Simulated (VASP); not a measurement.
# MnS (Fm-3m) in VASP: notebook

MnS is run at these levels: r2SCAN; tasks: single point.

All numbers are computed with VASP 6.6.1; they aren't measurements. Logs are shortened: lines on timing, memory, paths and dates and some standing lists are left out, and cuts for length are marked.

## (1) The cell of the first run

The structure is cubic, space group Fm-3m (No. 225). Conventional cell: a = 5.103 Å, b = 5.103 Å, c = 5.103 Å, α = 90.00°, β = 90.00°, γ = 90.00°. Mn (site symmetry m-3m) has 6 S at 2.55 Å within 3.4 Å. S (site symmetry m-3m) has 6 Mn at 2.55 Å within 3.4 Å.

## (2) Single point, r2SCAN, collinear spin, ferromagnetic start

File POSCAR:

```
MnS
1.0
    0.0000000000      2.5513320201      2.5513320201
    2.5513320201      0.0000000000      2.5513320201
    2.5513320201      2.5513320201      0.0000000000
Mn S
1 1
Direct
    0.0000000000      0.0000000000      0.0000000000
    0.5000000000      0.5000000000      0.5000000000
```

File INCAR.step1:

```
PREC     = Accurate       # precision mode
ENCUT    = 520            # plane-wave cutoff, eV
ISMEAR   = -1             # smearing method
SIGMA    = 0.05           # smearing width, eV
LREAL    = F              # projectors in reciprocal space
LASPH    = T              # aspherical terms in the spheres
NELM     = 150            # most SCF steps
ISPIN    = 2              # spin polarisation
MAGMOM   = 4 0            # initial moments
LMAXMIX  = 4              # l up to which the mixer works
NBANDS   = 20             # bands
GGA      = PE             # functional
ALGO     = Normal         # electronic algorithm
EDIFF    = 1E-4           # SCF threshold, eV
LWAVE    = T              # write WAVECAR
LCHARG   = F              # write CHGCAR
```

File INCAR.step2:

```
PREC     = Accurate       # precision mode
ENCUT    = 520            # plane-wave cutoff, eV
EDIFF    = 1E-7           # SCF threshold, eV
ISMEAR   = -1             # smearing method
SIGMA    = 0.05           # smearing width, eV
LREAL    = F              # projectors in reciprocal space
LASPH    = T              # aspherical terms in the spheres
NELM     = 150            # most SCF steps
ALGO     = Normal         # electronic algorithm
ISIF     = 2              # what is computed and relaxed
LWAVE    = F              # write WAVECAR
LCHARG   = F              # write CHGCAR
ISPIN    = 2              # spin polarisation
MAGMOM   = 4 0            # initial moments
LORBIT   = 11             # projections on sites
LMAXMIX  = 4              # l up to which the mixer works
METAGGA  = R2SCAN         # meta-GGA
LMIXTAU  = T            
NBANDS   = 20             # bands
ISTART   = 1
```

File KPOINTS:

```
regular mesh
0
Gamma
  9 9 9
```

Potentials or basis: VASP PAW PBE potentials, release 64 (Mn_pv, S).

The run is started by

```
> cat potpaw_PBE.64/Mn_pv/POTCAR potpaw_PBE.64/S/POTCAR > POTCAR
> cp INCAR.step1 INCAR
> mpirun -np 1 vasp_std > vasp.out
> cp INCAR.step2 INCAR
> mpirun -np 1 vasp_std > vasp.out
```

OUTCAR:

```text
PREC = Accurate
   ENCUT = 520
   EDIFF = 1E-7
   ISMEAR = -1
   LREAL = F
   LASPH = T
   NELM = 150
   ISIF = 2
   ISPIN = 2
   LORBIT = 11
   METAGGA = R2SCAN
   ISTART = 1

 ion  position               nearest neighbor table
   1  0.000  0.000  0.000-   2 2.55   2 2.55   2 2.55   2 2.55   2 2.55   2 2.55
   2  0.500  0.500  0.500-   1 2.55   1 2.55   1 2.55   1 2.55   1 2.55   1 2.55

  LATTYP: Found a face centered cubic cell.
 ALAT       =     5.1026640402

  Lattice vectors:

 A1 = (   0.0000000000,   2.5513320201,   2.5513320201)
 A2 = (   2.5513320201,   0.0000000000,   2.5513320201)
 A3 = (   2.5513320201,   2.5513320201,   0.0000000000)

Analysis of symmetry for initial positions (statically):
=====================================================================
 Subroutine PRICEL returns:
 Original cell was already a primitive cell.

 Routine SETGRP: Setting up the symmetry group for a
 face centered cubic supercell.

 Subroutine GETGRP returns: Found 48 space group operations
 (whereof 48 operations were pure point group operations)
 out of a pool of 48 trial point group operations.

The static configuration has the point symmetry O_h .

Analysis of symmetry for dynamics (positions and initial velocities):
=====================================================================
 Subroutine PRICEL returns:
 Original cell was already a primitive cell.

 Routine SETGRP: Setting up the symmetry group for a
 face centered cubic supercell.

 Subroutine GETGRP returns: Found 48 space group operations
 (whereof 48 operations were pure point group operations)
 out of a pool of 48 trial point group operations.

The dynamic configuration has the point symmetry O_h .

Analysis of structural, dynamic, and magnetic symmetry:
=====================================================================
 Subroutine PRICEL returns:
 Original cell was already a primitive cell.

 Routine SETGRP: Setting up the symmetry group for a
 face centered cubic supercell.

 Subroutine GETGRP returns: Found 48 space group operations
 (whereof 48 operations were pure point group operations)
 out of a pool of 48 trial point group operations.

The overall configuration has the point symmetry O_h .

 Subroutine INISYM returns: Found 48 space group operations
 (whereof 48 operations are pure point group operations),
 and found     1 'primitive' translations

----------------------------------------------------------------------------------------

                                     Primitive cell

  volume of cell :      33.2147

  direct lattice vectors                    reciprocal lattice vectors
     0.000000000  2.551332020  2.551332020    -0.195976061  0.195976061  0.195976061
     2.551332020  0.000000000  2.551332020     0.195976061 -0.195976061  0.195976061
     2.551332020  2.551332020  0.000000000     0.195976061  0.195976061 -0.195976061

  length of vectors
     3.608128345  3.608128345  3.608128345     0.339440495  0.339440495  0.339440495

  position of ions in fractional coordinates (direct lattice)
     0.000000000  0.000000000  0.000000000
     0.500000000  0.500000000  0.500000000

  ion indices of the primitive-cell ions
   primitive index   ion index
                 1           1
                 2           2

----------------------------------------------------------------------------------------

 KPOINTS: regular mesh

Automatic generation of k-mesh.
 Grid dimensions read from file:
 generate k-points for:    9    9    9

 Generating k-lattice:

  Cartesian coordinates                     Fractional coordinates (reciprocal lattice)
    -0.021775118  0.021775118  0.021775118     0.111111111  0.000000000  0.000000000
     0.021775118 -0.021775118  0.021775118     0.000000000  0.111111111  0.000000000
     0.021775118  0.021775118 -0.021775118     0.000000000  0.000000000  0.111111111

  Length of vectors
     0.037715611  0.037715611  0.037715611

  Shift w.r.t. Gamma in fractional coordinates (k-lattice)
     0.000000000  0.000000000  0.000000000

 Subroutine IBZKPT returns following result:
 ===========================================

 Found     35 irreducible k-points:

 Following reciprocal coordinates:
            Coordinates               Weight
  0.000000  0.000000  0.000000      1.000000
  0.111111  0.000000  0.000000      8.000000
  0.222222  0.000000  0.000000      8.000000
  0.333333  0.000000  0.000000      8.000000
  0.444444  0.000000  0.000000      8.000000
  0.111111  0.111111  0.000000      6.000000
[... 16 lines left out ...]
 -0.333333  0.333333  0.000000     12.000000
  0.444444  0.444444  0.000000      6.000000
 [... further k-points ...]
   k-points           NKPTS =     35   k-points in BZ     NKDIM =     35   number of bands    NBANDS=     20
   number of dos      NEDOS =    301   number of ions     NIONS =      2
   total plane-waves  NPLWV =  21952
   dimension x,y,z NGX =    28 NGY =   28 NGZ =   28
   dimension x,y,z NGXF=    56 NGYF=   56 NGZF=   56
   ions per type =               1   1
   NGX,Y,Z   is equivalent  to a cutoff of  12.90, 12.90, 12.90 a.u.
   NGXF,Y,Z  is equivalent  to a cutoff of  25.80, 25.80, 25.80 a.u.
 SYSTEM =  unknown system
   PREC   = accura    normal or accurate (medium, high low for compatibility)
   ISTART =      1    job   : 0-new  1-cont  2-samecut
   ICHARG =      0    charge: 1-file 2-atom 10-const
   ISPIN  =      2    spin polarized calculation?
   LNONCOLLINEAR =      F non collinear calculations
   LSORBIT =      F    spin-orbit coupling
   LASPH  =      T    aspherical Exc in radial PAW
   ENCUT  =  520.0 eV  38.22 Ry    6.18 a.u.   6.71  6.71  6.71*2*pi/ulx,y,z
   NELM   =    150;   NELMIN=  2; NELMDL=  0     # of ELM steps
   EDIFF  = 0.1E-06   stopping-criterion for ELM
   LREAL  =      F    real-space projection
   EDIFFG = 0.1E-05   stopping-criterion for IOM
   NSW    =      0    number of steps for IOM
   IBRION =     -1    ionic relax: 0-MD 1-quasi-New 2-CG
   NFREE  =      0    steps in history (QN), initial steepest desc. (CG)
   ISIF   =      2    stress and relaxation
   ISYM   =      2    0-nonsym 1-usesym 2-fastsym
   POTIM  = 0.5000    time-step for ionic-motion
   TEBEG  =    0.0;   TEEND  =   0.0 temperature during run
   PSTRESS=    0.0 pullay stress
   NELECT =      19.0000    total number of electrons
   NUPDOWN=      -1.0000    fix difference up-down
   EMIN   =  10.00;   EMAX   =-10.00  energy-range for DOS
   EFERMI =   0.00;   METHOD = LEGACY
   ISMEAR =    -1;   SIGMA  =   0.05  broadening in eV -4-tet -1-fermi 0-gaus
   EFERMI_NEDOS =   21; number of points for ismear=-14 and -15
   IALGO  =     38    algorithm
   IMIX   =      4    mixing-type and parameters
     AMIX     =   0.40;   BMIX     =  1.00
     AMIX_MAG =   1.60;   BMIX_MAG =  1.00
  volume/ion in A,a.u.               =      16.61       112.07
  Fermi-wavevector in a.u.,A,eV,Ry     =   1.358988  2.568116 25.127909  1.846849
  Thomas-Fermi vector in A             =   2.485775
   LORBIT       =     11    0 simple, 1 ext, 2 COOP (PROOUT), +10 PAW based schemes
   METAGGA = R2SCAN    functional components
   LHFCALC =     F    Hartree Fock is set to
   AEXX    =    0.0000 exact exchange contribution
   IVDW    =     0    specifies the selected vdW correction
   LEPSILON=     F    determine dielectric tensor
   LRPA    =     F    only Hartree local field effects (RPA)
 spin polarized calculation
  energy-cutoff  :      520.00
  volume of cell :       33.21
 maximum number of plane-waves:       914
   NGX = 13   NGY = 13   NGZ = 13

 number of electron      19.0000008 magnetization       4.8798451

 Free energy of the ion-electron system (eV)
  ---------------------------------------------------
  ext. energy  EPLUGINS =         0.00000000
  ---------------------------------------------------
  free energy    TOTEN  =       -24.84064140 eV

  energy without entropy =      -24.83702612  energy(sigma->0) =      -24.83883376

 E-fermi :   7.4592     XC(G=0): -11.5558

 val. band max:        7.3878310173   @ k =   0.4444   0.3333   0.0000
 cond. band min:       7.4887903115   @ k =  -0.2222   0.2222   0.0000
 fundamental gap:      0.1009592942
 Fermi energy:         7.4591677692

 spin component 1

 k-point     1 :       0.0000    0.0000    0.0000
  band No.  band energies     occupation
      1     -45.8268      1.00000
      2     -45.8268      1.00000
      3     -45.8267      1.00000
      4      -8.3532      1.00000
      5       3.2829      1.00000
      6       3.2829      1.00000
[... 12 lines left out ...]
     19      19.7660      0.00000
     20      20.6539      0.00000
[... 507 lines left out ...]
 k-point    24 :       0.4444    0.4444    0.0000
  band No.  band energies     occupation
      1     -45.8361      1.00000
      2     -45.8308      1.00000
      3     -45.8307      1.00000
      4      -6.7598      1.00000
      5       0.7577      1.00000
      6       2.7597      1.00000
[... 12 lines left out ...]
     19      22.9633      0.00000
     20      22.9634      0.00000

 [... further k-points ...]

 spin component 2

 k-point     1 :       0.0000    0.0000    0.0000
  band No.  band energies     occupation
      1     -39.6917      1.00000
      2     -39.6917      1.00000
      3     -39.6914      1.00000
      4      -7.9923      1.00000
      5       5.5558      1.00000
      6       5.5558      1.00000
[... 12 lines left out ...]
     19      21.2559      0.00000
     20      22.9582      0.00000
[... 507 lines left out ...]
 k-point    24 :       0.4444    0.4444    0.0000
  band No.  band energies     occupation
      1     -39.7057      1.00000
      2     -39.6977      1.00000
      3     -39.6975      1.00000
      4      -6.3444      1.00000
      5       1.2272      1.00000
      6       3.8521      1.00000
[... 12 lines left out ...]
     19      23.8355      0.00000
     20      23.8355      0.00000

 [... further k-points ...]

------------------------ aborting loop because EDIFF is reached ----------------------------------------

  FORCE on cell =-STRESS in cart. coord.  units (eV):
  Direction    XX          YY          ZZ          XY          YZ          ZX
  --------------------------------------------------------------------------------------
  -------------------------------------------------------------------------------------
  Total        1.0592370      1.0592370      1.0592370      0.0000000     -0.0000000     -0.0000000
  in kB       51.0943412     51.0943412     51.0943412      0.0000000     -0.0000000     -0.0000000
  external PRESSURE =      51.0943412 kB  Pullay stress =       0.0000000 kB

 VOLUME and BASIS-vectors are now :
 -----------------------------------------------------------------------------
  energy-cutoff  :      520.00
  volume of cell :       33.21
      direct lattice vectors                 reciprocal lattice vectors
     0.000000000  2.551332020  2.551332020    -0.195976061  0.195976061  0.195976061
     2.551332020  0.000000000  2.551332020     0.195976061 -0.195976061  0.195976061
     2.551332020  2.551332020  0.000000000     0.195976061  0.195976061 -0.195976061

 POSITION                                       TOTAL-FORCE (eV/Angst)
 -----------------------------------------------------------------------------------
      0.00000      0.00000      0.00000         0.000000     -0.000000      0.000000
      2.55133      2.55133      2.55133        -0.000000      0.000000     -0.000000
 -----------------------------------------------------------------------------------
    total drift:                               -0.000000      0.000000      0.000000

  FREE ENERGIE OF THE ION-ELECTRON SYSTEM (eV)
  ---------------------------------------------------
  free  energy   TOTEN  =       -24.8406413974 eV

  energy  without entropy=      -24.8370261230  energy(sigma->0) =      -24.83883376

 total charge

# of ion       s       p       d       tot
------------------------------------------
    1        0.233   6.183   4.925  11.341
    2        1.312   2.494   0.000   3.806
--------------------------------------------------
tot          1.545   8.677   4.925  15.147

 magnetization (x)

# of ion       s       p       d       tot
------------------------------------------
    1        0.051   0.042   4.327   4.419
    2        0.032   0.103   0.000   0.134
--------------------------------------------------
tot          0.082   0.144   4.327   4.554
```

Wall time 4.1 min (1 thread of Oxide Virtual Turin-like, shared host); peak memory 0.17 GiB.

Results:

| Property | Result |
| --- | --- |
| Free energy | -24.8406 eV |
| Pressure | 5.1 GPa |
| Net moment | 4.88 μB per cell |
| Site moments | Mn +4.42; S +0.13 μB |
| Valence electrons inside the program's atomic spheres | Mn 11.34; S 3.81 |

Levels at points of the mesh, in eV from the Fermi level:
Spin up:
```tsv
k point	band 10	band 11	band 12	band 13	band 14	band 15
(0.00, 0.00, 0.00)	-2.25	-2.25	-2.25	2.50	8.84	8.84
```
Spin down:
```csv
k point,band 3,band 4,band 5,band 6,band 7,band 8,band 9,band 10,band 11,band 12
"(0.00, 0.00, 0.00)",-47.15,-15.45,-1.90,-1.90,-1.90,0.81,0.81,0.81,0.85,0.85
```

Caveat: the cell stands under pressure; the PAW data sets were made with another functional, which shifts forces and pressure a little; a cell with one magnetic atom can't hold antiferromagnetic order, which such compounds often take; semilocal functionals often make such compounds metallic where correlation or magnetic order opens a gap, which also shifts bond lengths.

## (3) Single point, r2SCAN, collinear spin, ferromagnetic start

This run uses another cell than the first one, of 16.96 Å³/atom.

File POSCAR:

```
MnS
1.0
    0.0000000000      2.5692997390      2.5692997390
    2.5692997390      0.0000000000      2.5692997390
    2.5692997390      2.5692997390      0.0000000000
Mn S
1 1
Direct
    0.0000000000      0.0000000000      0.0000000000
    0.5000000000      0.5000000000      0.5000000000
```

File INCAR.step1:

```
SYSTEM = MnS
  PREC = Accurate
  ENCUT = 520
  ISMEAR = -1
  SIGMA = 0.05
  LREAL = .FALSE.
  LASPH = .TRUE.
  NELM = 150
  ISPIN = 2
  MAGMOM = 4 0
  LMAXMIX = 4
  NBANDS = 20
  GGA = PE
  ALGO = Normal
  EDIFF = 1E-4
  LWAVE = .TRUE.
  LCHARG = .FALSE.
```

File INCAR.step2:

```
SYSTEM = MnS
  PREC = Accurate
  ENCUT = 520
  EDIFF = 1E-6
  ISMEAR = -1
  SIGMA = 0.05
  LREAL = .FALSE.
  LASPH = .TRUE.
  NELM = 150
  ALGO = Normal
  ISIF = 2
  LWAVE = .FALSE.
  LCHARG = .FALSE.
  ISPIN = 2
  MAGMOM = 4 0
  LORBIT = 11
  LMAXMIX = 4
  METAGGA = R2SCAN
  LMIXTAU = .TRUE.
  NBANDS = 20
  ISTART = 1
```

File KPOINTS:

```
regular mesh
0
G
  9 9 9
  0 0 0
```

Potentials or basis: VASP PAW PBE potentials, release 64 (Mn_pv, S).

The run is started by

```
> cat potpaw_PBE.64/Mn_pv/POTCAR potpaw_PBE.64/S/POTCAR > POTCAR
> cp INCAR.step1 INCAR
> mpirun -np 1 vasp_std > vasp.out
> cp INCAR.step2 INCAR
> mpirun -np 1 vasp_std > vasp.out
```

Wall time 3.7 min (1 thread of Oxide Virtual Turin-like, shared host); peak memory 0.17 GiB.

It converged, with:

```yaml
Free_energy: -24.8593 eV
Pressure: 3.5 GPa
Net_moment: 4.92 μB per cell
Site_moments: Mn +4.45; S +0.14 μB
Valence_electrons_inside_the_program's_atomic_spheres: Mn 11.32; S 3.80
```

Levels at points of the mesh, in eV from the Fermi level:
Spin up:
| k point | band 9 | band 10 | band 11 | band 12 | band 13 | band 14 | band 15 | band 16 |
| --- | --- | --- | --- | --- | --- | --- | --- | --- |
| (0.00, 0.00, 0.00) | -4.07 | -2.20 | -2.20 | -2.20 | 2.34 | 8.81 | 8.81 | 8.81 |
Spin down:
```tsv
k point	band 4	band 5	band 6	band 7	band 8	band 9	band 10	band 11
(0.00, 0.00, 0.00)	-15.27	-1.86	-1.86	-1.86	0.90	0.90	0.90	0.92
```

Caveat: the cell stands under pressure; the PAW data sets were made with another functional, which shifts forces and pressure a little; a cell with one magnetic atom can't hold antiferromagnetic order, which such compounds often take; semilocal functionals often make such compounds metallic where correlation or magnetic order opens a gap, which also shifts bond lengths.

(Part 1 of 2 ends here.)
